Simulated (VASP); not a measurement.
# Si30Ge (a cell with a defect) in VASP: single point with r2SCAN

Aim: the single point of Si30Ge (a cell with a defect) with r2SCAN.

Everything below comes from runs of VASP 6.6.1. Logs are shortened: lines on timing, memory, paths and dates and some standing lists are left out, and cuts for length are marked.

## 1. The cell of the first run

The cell holds a defect, 31 atoms: a = 9.474 Å, b = 9.474 Å, c = 9.474 Å, α = 109.47°, β = 109.47°, γ = 109.47°.

## 2. Single point, r2SCAN

The input, POSCAR:

```
Si30Ge
1.0
   -5.4697269700      5.4697269700      5.4697269700
    5.4697269700     -5.4697269700      5.4697269700
    5.4697269700      5.4697269700     -5.4697269700
Si Ge
30 1
Direct
   -0.0028531600     -0.0008641200      0.2480250200
    0.0027545000      0.2544978100      0.0051885900
    0.0010320100      0.5016018100      0.7461705100
    0.0083327600      0.7443480100      0.5002052200
    0.2476430300      0.0020510000     -0.0004776400
    0.2485854400      0.2505804700      0.7516416500
    0.2508402600      0.7525758600      0.2492868800
    0.5016946900      0.0032397500      0.7502688000
    0.4803507700      0.2614027900      0.4998416900
    0.4952917400      0.5076949200      0.2595411200
    0.4975430600      0.7491228000     -0.0051443900
    0.7481962800      0.0059879400      0.4996829400
    0.7538769800      0.2549083200      0.2534605100
    0.7478995200      0.5023384500     -0.0002724500
    0.7343290000      0.7477273400      0.7397351600
    0.0004453800     -0.0021243400      0.4996660700
    0.0122659100      0.2564986100      0.2591842600
    0.0003231200      0.5019613400     -0.0003630200
   -0.0067073100      0.7488033600      0.7460862100
    0.2472035700      0.0010681200      0.2493904200
    0.2510928600      0.2553696000      0.0052671200
    0.2537529300      0.4970290300      0.7402127300
    0.2690573400      0.7421178700      0.4998638800
    0.5001528600      0.0017756300     -0.0004034800
    0.4972690000      0.2513199500      0.7501787300
    0.4995981500      0.7536282300      0.2479384700
    0.7519056900      0.0058717400      0.7517583000
    0.7406743300      0.2597052000      0.5001563500
    0.7479003200      0.5028644800      0.2535966900
    0.7459456800      0.7503673600     -0.0052276300
    0.3739346000      0.5018162400      0.5009193400
```

The input, INCAR.step1:

```
SYSTEM = Si30Ge
PREC = Accurate ; ENCUT = 450
ISMEAR = -1 ; SIGMA = 0.01
LREAL = Auto ; LASPH = .TRUE.
NELM = 120 ; NBANDS = 88
GGA = PE ; ALGO = Normal
EDIFF = 1E-5 ; LWAVE = .TRUE.
LCHARG = .FALSE. ; GGA_COMPAT = .FALSE.
```

The input, INCAR.step2:

```
SYSTEM = Si30Ge
PREC = Accurate ; ENCUT = 450
EDIFF = 1E-6 ; ISMEAR = -1
SIGMA = 0.01 ; LREAL = Auto
LASPH = .TRUE. ; NELM = 120
ALGO = Normal ; ISIF = 2
LWAVE = .FALSE. ; LCHARG = .FALSE.
METAGGA = R2SCAN ; LMIXTAU = .TRUE.
NBANDS = 88 ; ISTART = 1
GGA_COMPAT = .FALSE.
```

The input, KPOINTS:

```
Automatic mesh
0
Gamma
  1 1 1
  0.25 0.25 0.25
```

Potentials or basis: VASP PAW PBE potentials, release 64 (Si, Ge_d).

On the command line:

```sh
$ cat potpaw_PBE.64/Si/POTCAR potpaw_PBE.64/Ge_d/POTCAR > POTCAR
$ cp INCAR.step1 INCAR
$ mpirun -np 1 vasp_std > vasp.out
$ cp INCAR.step2 INCAR
$ mpirun -np 1 vasp_std > vasp.out
```

OUTCAR:

```text
SYSTEM = Si30Ge
   PREC = Accurate
   ENCUT = 450
   EDIFF = 1E-6
   ISMEAR = -1
   LREAL = Auto
   LASPH = .TRUE.
   NELM = 120
   ISIF = 2
   METAGGA = R2SCAN
   ISTART = 1

 ion  position               nearest neighbor table
   1  0.997  0.999  0.248-  17 2.36  20 2.36  16 2.38  30 2.38
   2  0.003  0.254  0.005-  21 2.35  18 2.37  17 2.37  27 2.38
   3  0.001  0.502  0.746-  19 2.37  28 2.37  18 2.40  22 2.43
   4  0.008  0.744  0.500-  19 2.37  29 2.37  16 2.43  23 2.48
   5  0.248  0.002  1.000-  21 2.37  20 2.37  24 2.39  19 2.40
   6  0.249  0.251  0.752-  22 2.36  25 2.36  16 2.38  21 2.38
[... 22 lines left out ...]
  29  0.748  0.503  0.254-  13 2.37   4 2.37  14 2.40  10 2.43
  30  0.746  0.750  0.995-  11 2.35  14 2.37  15 2.37   1 2.38
  31  0.374  0.502  0.501-  23 2.77   9 2.78  22 2.86  15 2.87  17 2.88  10 2.89

  LATTYP: Found a body centered cubic cell.
 ALAT       =    10.9394539400

  Lattice vectors:

 A1 = (  -5.4697269700,   5.4697269700,   5.4697269700)
 A2 = (   5.4697269700,  -5.4697269700,   5.4697269700)
 A3 = (   5.4697269700,   5.4697269700,  -5.4697269700)

Analysis of symmetry for initial positions (statically):
=====================================================================
 Subroutine PRICEL returns:
 Original cell was already a primitive cell.

 Routine SETGRP: Setting up the symmetry group for a
 body centered cubic supercell.

 Subroutine GETGRP returns: Found  1 space group operations
 (whereof  1 operations were pure point group operations)
 out of a pool of 48 trial point group operations.

The static configuration has the point symmetry C_1 .

Analysis of symmetry for dynamics (positions and initial velocities):
=====================================================================
 Subroutine PRICEL returns:
 Original cell was already a primitive cell.

 Routine SETGRP: Setting up the symmetry group for a
 body centered cubic supercell.

 Subroutine GETGRP returns: Found  1 space group operations
 (whereof  1 operations were pure point group operations)
 out of a pool of 48 trial point group operations.

The dynamic configuration has the point symmetry C_1 .

 Subroutine INISYM returns: Found  1 space group operations
 (whereof  1 operations are pure point group operations),
 and found     1 'primitive' translations

----------------------------------------------------------------------------------------

                                     Primitive cell

  volume of cell :     654.5713

  direct lattice vectors                    reciprocal lattice vectors
    -5.469726970  5.469726970  5.469726970     0.000000000  0.091412241  0.091412241
     5.469726970 -5.469726970  5.469726970     0.091412241  0.000000000  0.091412241
     5.469726970  5.469726970 -5.469726970     0.091412241  0.091412241  0.000000000

  length of vectors
     9.473845016  9.473845016  9.473845016     0.129276431  0.129276431  0.129276431

  position of ions in fractional coordinates (direct lattice)
     0.997146840  0.999135880  0.248025020
     0.002754500  0.254497810  0.005188590
     0.001032010  0.501601810  0.746170510
     0.008332760  0.744348010  0.500205220
     0.247643030  0.002051000  0.999522360
     0.248585440  0.250580470  0.751641650
[... 23 lines left out ...]
     0.745945680  0.750367360  0.994772370
     0.373934600  0.501816240  0.500919340

  ion indices of the primitive-cell ions
   primitive index   ion index
                 1           1
                 2           2
                 3           3
                 4           4
                 5           5
                 6           6
[... 23 lines left out ...]
                30          30
                31          31

----------------------------------------------------------------------------------------

 KPOINTS: Automatic mesh

Automatic generation of k-mesh.
 Grid dimensions read from file:
 generate k-points for:    1    1    1

 Generating k-lattice:

  Cartesian coordinates                     Fractional coordinates (reciprocal lattice)
     0.000000000  0.091412241  0.091412241     1.000000000  0.000000000  0.000000000
     0.091412241  0.000000000  0.091412241     0.000000000  1.000000000  0.000000000
     0.091412241  0.091412241  0.000000000     0.000000000  0.000000000  1.000000000

  Length of vectors
     0.129276431  0.129276431  0.129276431

  Shift w.r.t. Gamma in fractional coordinates (k-lattice)
     0.250000000  0.250000000  0.250000000

 Subroutine IBZKPT returns following result:
 ===========================================

 Found      1 irreducible k-points:

 Following reciprocal coordinates:
            Coordinates               Weight
  0.250000  0.250000  0.250000      2.000000
   k-points           NKPTS =      1   k-points in BZ     NKDIM =      1   number of bands    NBANDS=     88
   number of dos      NEDOS =    301   number of ions     NIONS =     31
   total plane-waves  NPLWV = 343000
   dimension x,y,z NGX =    70 NGY =   70 NGZ =   70
   dimension x,y,z NGXF=   140 NGYF=  140 NGZF=  140
   ions per type =              30   1
   NGX,Y,Z   is equivalent  to a cutoff of  12.28, 12.28, 12.28 a.u.
   NGXF,Y,Z  is equivalent  to a cutoff of  24.57, 24.57, 24.57 a.u.
 SYSTEM =  Si30Ge
   PREC   = accura    normal or accurate (medium, high low for compatibility)
   ISTART =      1    job   : 0-new  1-cont  2-samecut
   ICHARG =      0    charge: 1-file 2-atom 10-const
   ISPIN  =      1    spin polarized calculation?
   LNONCOLLINEAR =      F non collinear calculations
   LSORBIT =      F    spin-orbit coupling
   LASPH  =      T    aspherical Exc in radial PAW
   ENCUT  =  450.0 eV  33.07 Ry    5.75 a.u.  16.39 16.39 16.39*2*pi/ulx,y,z
   NELM   =    120;   NELMIN=  2; NELMDL=  0     # of ELM steps
   EDIFF  = 0.1E-05   stopping-criterion for ELM
   LREAL  =      T    real-space projection
   EDIFFG = 0.1E-04   stopping-criterion for IOM
   NSW    =      0    number of steps for IOM
   IBRION =     -1    ionic relax: 0-MD 1-quasi-New 2-CG
   NFREE  =      0    steps in history (QN), initial steepest desc. (CG)
   ISIF   =      2    stress and relaxation
   ISYM   =      2    0-nonsym 1-usesym 2-fastsym
   POTIM  = 0.5000    time-step for ionic-motion
   TEBEG  =    0.0;   TEEND  =   0.0 temperature during run
   PSTRESS=    0.0 pullay stress
   NELECT =     134.0000    total number of electrons
   NUPDOWN=      -1.0000    fix difference up-down
   EMIN   =  10.00;   EMAX   =-10.00  energy-range for DOS
   EFERMI =   0.00;   METHOD = LEGACY
   ISMEAR =    -1;   SIGMA  =   0.01  broadening in eV -4-tet -1-fermi 0-gaus
   EFERMI_NEDOS =   21; number of points for ismear=-14 and -15
   IALGO  =     38    algorithm
   IMIX   =      4    mixing-type and parameters
     AMIX     =   0.40;   BMIX     =  1.00
     AMIX_MAG =   1.60;   BMIX_MAG =  1.00
  volume/ion in A,a.u.               =      21.12       142.49
  Fermi-wavevector in a.u.,A,eV,Ry     =   0.964845  1.823292 12.666010  0.930925
  Thomas-Fermi vector in A             =   2.094511
   LORBIT       =      0    0 simple, 1 ext, 2 COOP (PROOUT), +10 PAW based schemes
   METAGGA = R2SCAN    functional components
   LHFCALC =     F    Hartree Fock is set to
   AEXX    =    0.0000 exact exchange contribution
   IVDW    =     0    specifies the selected vdW correction
   LEPSILON=     F    determine dielectric tensor
   LRPA    =     F    only Hartree local field effects (RPA)
 non-spin polarized calculation
  energy-cutoff  :      450.00
  volume of cell :      654.57
 maximum number of plane-waves:     14240
 NGX is ok and might be reduce to    70
   NGX = 33   NGY = 33   NGZ = 33

 number of electron     133.9999998 magnetization

 Free energy of the ion-electron system (eV)
  ---------------------------------------------------
  ext. energy  EPLUGINS =         0.00000000
  ---------------------------------------------------
  free energy    TOTEN  =      -270.24415252 eV

  energy without entropy =     -270.23982073  energy(sigma->0) =     -270.24198662

 E-fermi :   5.6337     XC(G=0):  -9.7138

 val. band max:        5.5960308018   @ k =   0.2500   0.2500   0.2500
 cond. band min:       5.6712971378   @ k =   0.2500   0.2500   0.2500
 fundamental gap:      0.0752663360
 Fermi energy:         5.6336639695

 k-point     1 :       0.2500    0.2500    0.2500
  band No.  band energies     occupation
      1     -19.9808      2.00000
      2     -19.9703      2.00000
      3     -19.9255      2.00000
      4     -19.9117      2.00000
      5     -19.9086      2.00000
      6      -6.2445      2.00000
[... 71 lines left out ...]
     78       7.2055      0.00000
     79       7.3118      0.00000
 [bands above 79 left out]

------------------------ aborting loop because EDIFF is reached ----------------------------------------

  FORCE on cell =-STRESS in cart. coord.  units (eV):
  Direction    XX          YY          ZZ          XY          YZ          ZX
  --------------------------------------------------------------------------------------
  -------------------------------------------------------------------------------------
  Total      -16.9368080    -16.9395105     -8.0790912      5.0658356     -5.6909028      5.7015357
  in kB      -41.4557915    -41.4624063    -19.7749848     12.3995161    -13.9294770     13.9555029
  external PRESSURE =     -34.2310609 kB  Pullay stress =       0.0000000 kB

 VOLUME and BASIS-vectors are now :
 -----------------------------------------------------------------------------
  energy-cutoff  :      450.00
  volume of cell :      654.57
      direct lattice vectors                 reciprocal lattice vectors
    -5.469726970  5.469726970  5.469726970     0.000000000  0.091412241  0.091412241
     5.469726970 -5.469726970  5.469726970     0.091412241  0.000000000  0.091412241
     5.469726970  5.469726970 -5.469726970     0.091412241  0.091412241  0.000000000

 POSITION                                       TOTAL-FORCE (eV/Angst)
 -----------------------------------------------------------------------------------
      1.36751      1.34575      9.56249         0.003892      0.010220      0.033149
      1.40535     -1.34859      1.37872        -0.000721      0.004634      0.037391
      6.81933      1.34337     -1.33208        -0.011652     -0.046028     -0.002006
      6.76179     -1.28982      1.38097         0.003572     -0.027718      0.003834
      4.12379      6.81044     -4.10136         0.028223      0.010316     -0.010497
      4.12219      4.10036     -1.38097        -0.005971      0.001381      0.039111
[... 23 lines left out ...]
      5.46532      5.41695      2.74329        -0.010433     -0.004799     -0.045256
      3.43937      2.04041      2.05023         0.020063     -0.030648     -0.007376
 -----------------------------------------------------------------------------------
    total drift:                                0.002230     -0.004267     -0.014723

  FREE ENERGIE OF THE ION-ELECTRON SYSTEM (eV)
  ---------------------------------------------------
  free  energy   TOTEN  =      -270.2441525166 eV

  energy  without entropy=     -270.2398207303  energy(sigma->0) =     -270.24198662
```

Run time: 6.8 min. Hardware: 1 thread of Intel Xeon 8481C, shared host; peak memory 0.76 GiB.

What came out:

```yaml
Free_energy: -270.2442 eV
Pressure: -3.4 GPa
Largest_force: 0.123 eV/Å
```

Forces on the atoms (eV/Å):
```
Si   0.004  0.010  0.033
Si  -0.001  0.005  0.037
Si  -0.012 -0.046 -0.002
Si   0.004 -0.028  0.004
Si   0.028  0.010 -0.010
Si  -0.006  0.001  0.039
Si   0.026  0.009  0.013
Si  -0.007 -0.025  0.004
Si   0.000  0.012 -0.098
Si  -0.045 -0.074  0.065
Si  -0.008 -0.007  0.042
Si   0.006  0.000 -0.004
Si   0.043  0.009  0.013
Si  -0.008 -0.019 -0.007
Si   0.067  0.062  0.072
Si   0.002  0.004  0.001
Si  -0.107  0.002 -0.060
Si   0.006  0.024  0.012
Si  -0.040 -0.020  0.006
Si   0.001  0.010 -0.014
Si   0.001  0.003 -0.038
Si   0.017  0.098 -0.067
Si   0.041 -0.031  0.069
Si  -0.018 -0.004  0.009
Si  -0.011 -0.001 -0.005
Si   0.019  0.008 -0.037
Si  -0.001 -0.018 -0.045
Si  -0.027  0.008  0.028
Si   0.017  0.034 -0.007
Si  -0.010 -0.005 -0.045
Ge   0.020 -0.031 -0.007
```

Levels at points of the mesh, in eV from the Fermi level:
| k point | band 63 | band 64 | band 65 | band 66 | band 67 | band 68 | band 69 | band 70 | band 71 | band 72 |
| --- | --- | --- | --- | --- | --- | --- | --- | --- | --- | --- |
| (0.25, 0.25, 0.25) | -1.13 | -1.07 | -0.98 | -0.94 | -0.04 | 0.04 | 0.20 | 1.24 | 1.28 | 1.40 |

Caveat: the k points lie up to 0.81 Å⁻¹ apart, too coarse for converged energies, forces and pressures; the PAW data sets were made with another functional, which shifts forces and pressure a little.
